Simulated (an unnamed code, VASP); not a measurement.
## Two plane-wave programs on Cd2HgS3

```
Cd Hg S
1.0
     3.61746   -2.05535    0.22613
     3.61746    2.05535    0.22613
     0.57434    0.00000    9.76643
Cd Hg S
2 1 3
Direct
  0.99878 0.40328 0.66289
  0.59672 0.00122 0.33711
  0.30922 0.69078 0.00000
  0.04246 0.46204 0.18270
  0.51485 0.48515 0.50000
  0.53796 0.95754 0.81730
```

Alike in both runs: functional PBE; k mesh 6 × 6 × 2; occupations gaussian, width 0.1 eV; no spin polarisation.

The unnamed code relaxed the structure, and its values are those at the end. VASP's run is a single point on that final structure, the one shown.

```csv
,VASP,unnamed code
version,VASP 6.6.1,unnamed code
potentials or method,"VASP PAW PBE potentials, release 64 (Cd, Hg, S)","scalar-relativistic, plane waves, PAW"
plane-wave cutoff (eV),500,420
valence electrons in the cell,54,78
```

```csv
,VASP,unnamed code,unnamed code less VASP
gap on the k mesh at the Fermi level (eV),1.07,1.06,-0.010
least direct gap on the mesh (eV),1.11,1.11,-0.006
pressure (GPa),0.4,0.0,-0.35
rms of the force components (eV/Å),0.027,0.007,-0.0201
```

VASP's potentials hold 54 valence electrons a cell and the unnamed code's 78, so a difference there can come from the potentials and not from the codes.

Neither program's run includes spin-orbit coupling.

Time and hardware:

- unnamed code: 290 s of wall time on 1 thread of an Intel Xeon at 2.5 GHz (Skylake/Cascade Lake), started by `dft run input.yaml --threads 1 --pin off --max-ram 2560MiB --backend cpu --events-out ev --progress --plain --runs-dir out`.

Each run was timed once on a host shared with other jobs, which can slow it. The unnamed code's time covers its whole relaxation, of 9 steps. The unnamed code was a development build. These times show the scale of the cost.
